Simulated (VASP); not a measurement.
# C (C2/m) in VASP: notebook

C is run at these levels: r2SCAN; tasks: single point.

Everything below comes from runs of VASP 6.6.1. Logs are shortened: lines on timing, memory, paths and dates and some standing lists are left out, and cuts for length are marked.

**1. The cell of the first run**

The typed cell holds 6 atoms: a = 2.456 Å, b = 2.456 Å, c = 11.605 Å, α = 90.03°, β = 90.03°, γ = 60.00°.

**2. Single point, r2SCAN (the distance across one plane changed)**

Contents of POSCAR:

```
C
1.0
   -2.1268362731      1.2279462884      0.0110113261
   -2.1268362731     -1.2279462884      0.0110113261
    0.0681887521      0.0000000000     11.6051720562
C
6
Direct
    0.1665312350      0.1665312350      0.7615466753
    0.4999740210      0.4999740210      0.1523246823
    0.8332526280      0.8332526280      0.4569356788
    0.1666379138      0.1666379138      0.1523167753
    0.4999165208      0.4999165208      0.4569277718
    0.8331951278      0.8331951278      0.7615387683
```

Contents of INCAR.step1:

```
PREC     = Accurate       # precision mode
ENCUT    = 520            # plane-wave cutoff, eV
ISMEAR   = 0              # smearing method
SIGMA    = 0.05           # smearing width, eV
LREAL    = F              # projectors in reciprocal space
LASPH    = T              # aspherical terms in the spheres
NELM     = 80             # most SCF steps
NBANDS   = 21             # bands
GGA      = PE             # functional
ALGO     = Normal         # electronic algorithm
EDIFF    = 1E-4           # SCF threshold, eV
LWAVE    = T              # write WAVECAR
LCHARG   = F              # write CHGCAR
```

Contents of INCAR.step2:

```
PREC     = Accurate       # precision mode
ENCUT    = 520            # plane-wave cutoff, eV
EDIFF    = 1E-6           # SCF threshold, eV
ISMEAR   = 0              # smearing method
SIGMA    = 0.05           # smearing width, eV
LREAL    = F              # projectors in reciprocal space
LASPH    = T              # aspherical terms in the spheres
NELM     = 80             # most SCF steps
ALGO     = Normal         # electronic algorithm
ISIF     = 2              # what is computed and relaxed
LWAVE    = F              # write WAVECAR
LCHARG   = F              # write CHGCAR
METAGGA  = R2SCAN         # meta-GGA
LMIXTAU  = T            
NBANDS   = 21             # bands
ISTART   = 1
```

Contents of KPOINTS:

```
regular mesh
0
Gamma
  12 12 3
```

Potentials or basis: VASP PAW PBE potentials, release 64 (C).

On the command line:

```sh
cat potpaw_PBE.64/C/POTCAR > POTCAR
cp INCAR.step1 INCAR
mpirun -np 1 vasp_std > vasp.out
cp INCAR.step2 INCAR
mpirun -np 1 vasp_std > vasp.out
```

OUTCAR:

```text
PREC = Accurate
   ENCUT = 520
   EDIFF = 1E-6
   ISMEAR = 0
   LREAL = F
   LASPH = T
   NELM = 80
   ISIF = 2
   METAGGA = R2SCAN
   ISTART = 1

 ion  position               nearest neighbor table
   1  0.167  0.167  0.762-   6 1.42   6 1.42   6 1.42
   2  0.500  0.500  0.152-   4 1.42   4 1.42   4 1.42
   3  0.833  0.833  0.457-   5 1.42   5 1.42   5 1.42
   4  0.167  0.167  0.152-   2 1.42   2 1.42   2 1.42
   5  0.500  0.500  0.457-   3 1.42   3 1.42   3 1.42
   6  0.833  0.833  0.762-   1 1.42   1 1.42   1 1.42

  LATTYP: Found a base centered monoclinic cell.
 ALAT       =     4.2537295550
 B/A-ratio  =     0.5773504274
 C/A-ratio  =     2.7282816722
 COS(beta)  =    -0.0006983729

  Lattice vectors:

 A1 = (  -2.1268362731,   1.2279462884,   0.0110113261)
 A2 = (  -2.1268362731,  -1.2279462884,   0.0110113261)
 A3 = (   0.0681887521,   0.0000000000,  11.6051720562)

Analysis of symmetry for initial positions (statically):
=====================================================================
 Subroutine PRICEL returns:
 Original cell was already a primitive cell.

 Routine SETGRP: Setting up the symmetry group for a
 base centered monoclinic supercell.

 Subroutine GETGRP returns: Found  4 space group operations
 (whereof  2 operations were pure point group operations)
 out of a pool of  4 trial point group operations.

The static configuration has the point symmetry C_1h.
 The point group associated with its full space group is C_2h.

Analysis of symmetry for dynamics (positions and initial velocities):
=====================================================================
 Subroutine PRICEL returns:
 Original cell was already a primitive cell.

 Routine SETGRP: Setting up the symmetry group for a
 base centered monoclinic supercell.

 Subroutine GETGRP returns: Found  4 space group operations
 (whereof  2 operations were pure point group operations)
 out of a pool of  4 trial point group operations.

The dynamic configuration has the point symmetry C_1h.
 The point group associated with its full space group is C_2h.

 Subroutine INISYM returns: Found  4 space group operations
 (whereof  2 operations are pure point group operations),
 and found     1 'primitive' translations

----------------------------------------------------------------------------------------

                                     Primitive cell

  volume of cell :      60.6189

  direct lattice vectors                    reciprocal lattice vectors
    -2.126836273  1.227946288  0.011011326    -0.235083817  0.407183934  0.001381287
    -2.126836273 -1.227946288  0.011011326    -0.235083817 -0.407183934  0.001381287
     0.068188752  0.000000000 11.605172056     0.000446109  0.000000000  0.086165856

  length of vectors
     2.455892072  2.455892072 11.605372384     0.470175568  0.470175568  0.086167010

  position of ions in fractional coordinates (direct lattice)
     0.166531235  0.166531235  0.761546675
     0.499974021  0.499974021  0.152324682
     0.833252628  0.833252628  0.456935679
     0.166637914  0.166637914  0.152316775
     0.499916521  0.499916521  0.456927772
     0.833195128  0.833195128  0.761538768

  ion indices of the primitive-cell ions
   primitive index   ion index
                 1           1
                 2           2
                 3           3
                 4           4
                 5           5
                 6           6

----------------------------------------------------------------------------------------

 KPOINTS: regular mesh

Automatic generation of k-mesh.
 Grid dimensions read from file:
 generate k-points for:   12   12    3

 Generating k-lattice:

  Cartesian coordinates                     Fractional coordinates (reciprocal lattice)
    -0.019590318  0.033931994  0.000115107     0.083333333 -0.000000000  0.000000000
    -0.019590318 -0.033931994  0.000115107    -0.000000000  0.083333333  0.000000000
     0.000148703  0.000000000  0.028721952     0.000000000  0.000000000  0.333333333

  Length of vectors
     0.039181297  0.039181297  0.028722337

  Shift w.r.t. Gamma in fractional coordinates (k-lattice)
     0.000000000  0.000000000  0.000000000

 Subroutine IBZKPT returns following result:
 ===========================================

 Found    121 irreducible k-points:

 Following reciprocal coordinates:
            Coordinates               Weight
  0.000000  0.000000  0.000000      1.000000
  0.083333 -0.000000  0.000000      4.000000
  0.166667  0.000000  0.000000      4.000000
  0.250000 -0.000000  0.000000      4.000000
  0.333333 -0.000000  0.000000      4.000000
  0.416667 -0.000000  0.000000      4.000000
[... 16 lines left out ...]
  0.500000  0.166667  0.000000      4.000000
 -0.416667  0.166667  0.000000      4.000000
 [... further k-points ...]
   k-points           NKPTS =    121   k-points in BZ     NKDIM =    121   number of bands    NBANDS=     21
   number of dos      NEDOS =    301   number of ions     NIONS =      6
   total plane-waves  NPLWV =  29160
   dimension x,y,z NGX =    18 NGY =   18 NGZ =   90
   dimension x,y,z NGXF=    36 NGYF=   36 NGZF=  180
   ions per type =               6
   NGX,Y,Z   is equivalent  to a cutoff of  12.18, 12.18, 12.89 a.u.
   NGXF,Y,Z  is equivalent  to a cutoff of  24.37, 24.37, 25.78 a.u.
 SYSTEM =  unknown system
   PREC   = accura    normal or accurate (medium, high low for compatibility)
   ISTART =      1    job   : 0-new  1-cont  2-samecut
   ICHARG =      0    charge: 1-file 2-atom 10-const
   ISPIN  =      1    spin polarized calculation?
   LNONCOLLINEAR =      F non collinear calculations
   LSORBIT =      F    spin-orbit coupling
   LASPH  =      T    aspherical Exc in radial PAW
   ENCUT  =  520.0 eV  38.22 Ry    6.18 a.u.   4.57  4.57 21.58*2*pi/ulx,y,z
   NELM   =     80;   NELMIN=  2; NELMDL=  0     # of ELM steps
   EDIFF  = 0.1E-05   stopping-criterion for ELM
   LREAL  =      F    real-space projection
   EDIFFG = 0.1E-04   stopping-criterion for IOM
   NSW    =      0    number of steps for IOM
   IBRION =     -1    ionic relax: 0-MD 1-quasi-New 2-CG
   NFREE  =      0    steps in history (QN), initial steepest desc. (CG)
   ISIF   =      2    stress and relaxation
   ISYM   =      2    0-nonsym 1-usesym 2-fastsym
   POTIM  = 0.5000    time-step for ionic-motion
   TEBEG  =    0.0;   TEEND  =   0.0 temperature during run
   PSTRESS=    0.0 pullay stress
   NELECT =      24.0000    total number of electrons
   NUPDOWN=      -1.0000    fix difference up-down
   EMIN   =  10.00;   EMAX   =-10.00  energy-range for DOS
   EFERMI =   0.00;   METHOD = LEGACY
   ISMEAR =     0;   SIGMA  =   0.05  broadening in eV -4-tet -1-fermi 0-gaus
   EFERMI_NEDOS =   21; number of points for ismear=-14 and -15
   IALGO  =     38    algorithm
   IMIX   =      4    mixing-type and parameters
     AMIX     =   0.40;   BMIX     =  1.00
     AMIX_MAG =   1.60;   BMIX_MAG =  1.00
  volume/ion in A,a.u.               =      10.10        68.18
  Fermi-wavevector in a.u.,A,eV,Ry     =   1.202105  2.271650 19.661196  1.445057
  Thomas-Fermi vector in A             =   2.337896
   LORBIT       =      0    0 simple, 1 ext, 2 COOP (PROOUT), +10 PAW based schemes
   METAGGA = R2SCAN    functional components
   LHFCALC =     F    Hartree Fock is set to
   AEXX    =    0.0000 exact exchange contribution
   IVDW    =     0    specifies the selected vdW correction
   LEPSILON=     F    determine dielectric tensor
   LRPA    =     F    only Hartree local field effects (RPA)
 non-spin polarized calculation
 Gauss-broadening in eV      SIGMA  =   0.05
  energy-cutoff  :      520.00
  volume of cell :       60.62
 maximum number of plane-waves:      1657
   NGX =  9   NGY =  9   NGZ = 43

 number of electron      23.9999993 magnetization

 Free energy of the ion-electron system (eV)
  ---------------------------------------------------
  ext. energy  EPLUGINS =         0.00000000
  ---------------------------------------------------
  free energy    TOTEN  =       -59.59418873 eV

  energy without entropy =      -59.59380270  energy(sigma->0) =      -59.59399572

 E-fermi :   3.5143     XC(G=0): -10.0719

 val. band max:        3.4769195366   @ k =  -0.3333   0.3333   0.0000
 cond. band min:       3.5515280230   @ k =  -0.3333   0.3333   0.0000
 fundamental gap:      0.0746084864
 Fermi energy:         3.5143055919

 k-point     1 :       0.0000    0.0000    0.0000
  band No.  band energies     occupation
      1     -17.4078      2.00000
      2     -17.3363      2.00000
      3     -17.2696      2.00000
      4      -5.1077      2.00000
      5      -4.7075      2.00000
      6      -4.0121      2.00000
[... 13 lines left out ...]
     20      12.2526      0.00000
     21      12.2529      0.00000

 k-point     2 :       0.0833   -0.0000    0.0000
  band No.  band energies     occupation
      1     -17.2325      2.00000
      2     -17.1618      2.00000
      3     -17.0957      2.00000
      4      -4.8967      2.00000
      5      -4.4986      2.00000
      6      -3.8080      2.00000
[... 13 lines left out ...]
     20      12.9835      0.00000
     21      12.9993      0.00000

 k-point     3 :       0.1667    0.0000    0.0000
  band No.  band energies     occupation
      1     -16.7086      2.00000
      2     -16.6402      2.00000
      3     -16.5761      2.00000
      4      -4.2688      2.00000
      5      -3.8771      2.00000
      6      -3.2020      2.00000
[... 13 lines left out ...]
     20      13.7099      0.00000
     21      13.8255      0.00000
[... 457 lines left out ...]
 k-point    23 :       0.5000    0.1667    0.0000
  band No.  band energies     occupation
      1     -12.6805      2.00000
      2     -12.6303      2.00000
      3     -12.5815      2.00000
      4      -8.7112      2.00000
      5      -8.6789      2.00000
      6      -8.6448      2.00000
[... 13 lines left out ...]
     20      14.7119      0.00000
     21      15.3195      0.00000

 k-point    24 :      -0.4167    0.1667    0.0000
  band No.  band energies     occupation
      1     -11.3778      2.00000
      2     -11.3589      2.00000
      3     -11.3283      2.00000
      4     -10.1839      2.00000
      5     -10.1704      2.00000
      6     -10.1494      2.00000
[... 13 lines left out ...]
     20      15.2344      0.00000
     21      15.5620      0.00000

 [... further k-points ...]

------------------------ aborting loop because EDIFF is reached ----------------------------------------

  FORCE on cell =-STRESS in cart. coord.  units (eV):
  Direction    XX          YY          ZZ          XY          YZ          ZX
  --------------------------------------------------------------------------------------
  -------------------------------------------------------------------------------------
  Total        0.3897337      0.3898814     -0.1862642      0.0000000      0.0000000     -0.0034512
  in kB       10.3007847     10.3046878     -4.9230208      0.0000000      0.0000000     -0.0912153
  external PRESSURE =       5.2274839 kB  Pullay stress =       0.0000000 kB

 VOLUME and BASIS-vectors are now :
 -----------------------------------------------------------------------------
  energy-cutoff  :      520.00
  volume of cell :       60.62
      direct lattice vectors                 reciprocal lattice vectors
    -2.126836273  1.227946288  0.011011326    -0.235083817  0.407183934  0.001381287
    -2.126836273 -1.227946288  0.011011326    -0.235083817 -0.407183934  0.001381287
     0.068188752  0.000000000 11.605172056     0.000446109  0.000000000  0.086165856

 POSITION                                       TOTAL-FORCE (eV/Angst)
 -----------------------------------------------------------------------------------
     -0.65644      0.00000      8.84155         0.000674      0.000000      0.011346
     -2.11634      0.00000      1.77876         0.000670      0.000000      0.000265
     -3.51323      0.00000      5.32117         0.000692      0.000000      0.011405
     -0.69844      0.00000      1.77133        -0.000674      0.000000     -0.011346
     -2.09532      0.00000      5.31373        -0.000692      0.000000     -0.011405
     -3.49221      0.00000      8.85614        -0.000670      0.000000     -0.000265
 -----------------------------------------------------------------------------------
    total drift:                               -0.000001     -0.000000      0.000042

  FREE ENERGIE OF THE ION-ELECTRON SYSTEM (eV)
  ---------------------------------------------------
  free  energy   TOTEN  =       -59.5941887301 eV

  energy  without entropy=      -59.5938027011  energy(sigma->0) =      -59.59399572
```

Run time: 8.6 min. Hardware: 1 thread of Intel Xeon Platinum 8259CL at 2.50GHz (Skylake/Cascade Lake), shared host; peak memory 0.23 GiB.

What came out:

| Item | Value |
| --- | --- |
| Free energy | -59.5942 eV |
| Pressure | 0.5 GPa |
| Largest force | 0.011 eV/Å |

Forces in eV/Å, atoms in the order of the input:
```
C    0.001  0.000  0.011
C    0.001  0.000  0.000
C    0.001  0.000  0.011
C   -0.001  0.000 -0.011
C   -0.001  0.000 -0.011
C   -0.001  0.000  0.000
```

Stress tensor (GPa, compression positive):
```
 1.03  0.00 -0.01
 0.00  1.03  0.00
-0.01  0.00 -0.49
```

Caveat: the cell differs from its parent crystal (the distance across one plane changed); the PAW data sets were made with another functional, which shifts forces and pressure a little.

(Part 1 of 2 ends here.)
